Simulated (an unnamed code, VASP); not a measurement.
# One calculation of TaMnN2, two programs

```
Ta Mn N
1.0
     3.32945    0.00000    0.00000
     0.00000    3.32945    0.00000
     0.00000    0.00000    4.61317
Ta Mn N
1 1 2
Cartesian
  0.0000 0.0000 2.3066
  1.6647 1.6647 0.0000
  1.6647 0.0000 1.2034
  0.0000 1.6647 3.4098
```

Change from the starting cell: species swapped into the ZnCdS2 type (P-4m2, No. 115).

Alike in both runs: functional PBE; k mesh 14 × 14 × 10; occupations gaussian, width 0.1 eV; collinear spin.

The unnamed code relaxed the structure, and its values are those at the end. VASP's run is a single point on that final structure, the one shown.

|  | VASP | unnamed code |
| --- | --- | --- |
| version | VASP 6.6.1 | unnamed code |
| potentials or method | VASP PAW PBE potentials, release 64 (Ta_pv, Mn_pv, N) | scalar-relativistic, plane waves, PAW |
| plane-wave cutoff (eV) | 520 | 420 |
| valence electrons in the cell | 34 | 38 |

```csv
,VASP,unnamed code,unnamed code less VASP
gap on the k mesh at the Fermi level (eV),none,none,-
pressure (GPa),0.6,0.0,-0.59
rms of the force components (eV/Å),0.006,0.003,-0.0034
net moment per atom (μB),0.96,0.96,-0.001
size of the moment on the site where the two differ most (μB),3.63,3.26,-0.373
```

Site moments also hang on the region over which each program counts them. A gap of «none» marks a metal or a gap that the smearing closes. VASP's potentials hold 34 valence electrons a cell and the unnamed code's 38, so a difference there can come from the potentials and not from the codes.

Spin-orbit coupling is off throughout.

How long it took:

|  | unnamed code | VASP |
| --- | --- | --- |
| wall time | 274 s | not given |
| run on | 1 thread | 1 core |
| processor | Intel Xeon at 2.7 GHz | virtual AMD Turin |
| launch command | `dft run input.yaml --threads 1 --pin off --max-ram 2560MiB --backend cpu --events-out ev --progress --plain --runs-dir out` | `mpirun -np 1 vasp_std > vasp.out` |

Each time is that of a single run on a host shared with other jobs, which can slow it. The unnamed code's time covers its whole relaxation, of 4 steps. The unnamed code was a development build.
